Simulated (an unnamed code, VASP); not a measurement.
**Ga2SeS3 in VASP and in the unnamed code**

INCAR

```
SYSTEM = Ga2SeS3
PREC = Accurate ; ENCUT = 600
EDIFF = 1E-7 ; ISMEAR = 0
SIGMA = 0.1 ; LREAL = .FALSE.
LASPH = .TRUE. ; NELM = 60
ALGO = Normal ; ISIF = 3
LWAVE = .FALSE. ; LCHARG = .FALSE.
GGA = PE ; IBRION = 2
NSW = 100 ; EDIFFG = -0.01
```

The input KPOINTS:

```
regular mesh
0
G
  12 12 2
  0 0 0
```

File POSCAR:

```
Ga2SeS3
1.0
    3.6011187453      0.0000000000      0.0000000000
   -1.8005593726      3.1186603155      0.0000000000
    0.0000000000      0.0000000000     14.7697833332
Ga Se S
2 1 3
Direct
    0.3333333333      0.6666666667      0.1167573816
    0.3333333333      0.6666666667      0.2838420194
    0.0000000000      0.0000000000      0.6339941923
    0.0000000000      0.0000000000      0.7722216017
    0.6666666667      0.3333333333      0.0429699264
    0.6666666667      0.3333333333      0.3582148786
```

Input for the unnamed code:

```yaml
crystal:
  lattice:
    - [3.6011187453, 0.0, 0.0]
    - [-1.8005593726, 3.1186603155, 0.0]
    - [0.0, 0.0, 14.7697833332]
  atoms:
    - { symbol: Ga, position: [0.3333333333, 0.6666666667, 0.1167573816] }
    - { symbol: Ga, position: [0.3333333333, 0.6666666667, 0.2838420194] }
    - { symbol: Se, position: [0.0, 0.0, 0.6339941923] }
    - { symbol: S, position: [0.0, 0.0, 0.7722216017] }
    - { symbol: S, position: [0.6666666667, 0.3333333333, 0.0429699264] }
    - { symbol: S, position: [0.6666666667, 0.3333333333, 0.3582148786] }
basis:
  ecutwfc: 420
kpoints:
  mp_grid: { grid: [12, 12, 2] }
hamiltonian:
  xc: pbe
scf:
  occupations: { method: gaussian, width: 0.1 }
output:
  forces: true
  stress: true
  eigenvalues: true
relax:
  adjacent_minimum: "off"
  f_tol: 0.01
  max_steps: 80
  cell: { stress_tol: 0.05 }
```

Alike in both runs: task relaxation of cell and atoms; functional PBE; k mesh 12 × 12 × 2; occupations gaussian, width 0.1 eV; no spin polarisation.

```csv
,VASP,unnamed code
version,VASP 6.6.1,unnamed code
potentials or method,"VASP PAW PBE potentials, release 64 (Ga_d, Se, S)","scalar-relativistic, plane waves, PAW"
plane-wave cutoff (eV),600,420
valence electrons in the cell,50,60
```

VASP gave:

- gap on the k mesh at the Fermi level, each at its own relaxed structure (eV): none
- relaxed volume (Å³/atom): 27.23
- relaxed length of the cell vector where the two differ most in proportion (Å): 14.827

Question: Estimate the unnamed code's values.

Answer: gap on the k mesh at the Fermi level, each at its own relaxed structure (eV): none; relaxed volume (Å³/atom): 27.15; relaxed length of the cell vector where the two differ most in proportion (Å): 14.770.

A gap of «none» marks a metal or a gap that the smearing closes. VASP's potentials hold 50 valence electrons a cell and the unnamed code's 60, so a difference there can come from the potentials and not from the codes.

How long it took:

|  | VASP | unnamed code |
| --- | --- | --- |
| wall time | not given | 146 s |
| run on | 1 core | 1 thread |
| processor | Intel Xeon 8259CL | Intel Xeon Platinum 8259CL (Skylake/Cascade Lake) |
| launch command | `mpirun -np 1 vasp_std > vasp.out` | `dft run input.yaml --threads 1 --pin off --max-ram 2560MiB --backend cpu --events-out ev --progress --plain --runs-dir out` |

Each run was timed once on a shared host, so it is rough. The unnamed code's time covers its whole relaxation, of 5 steps. The unnamed code was a development build.
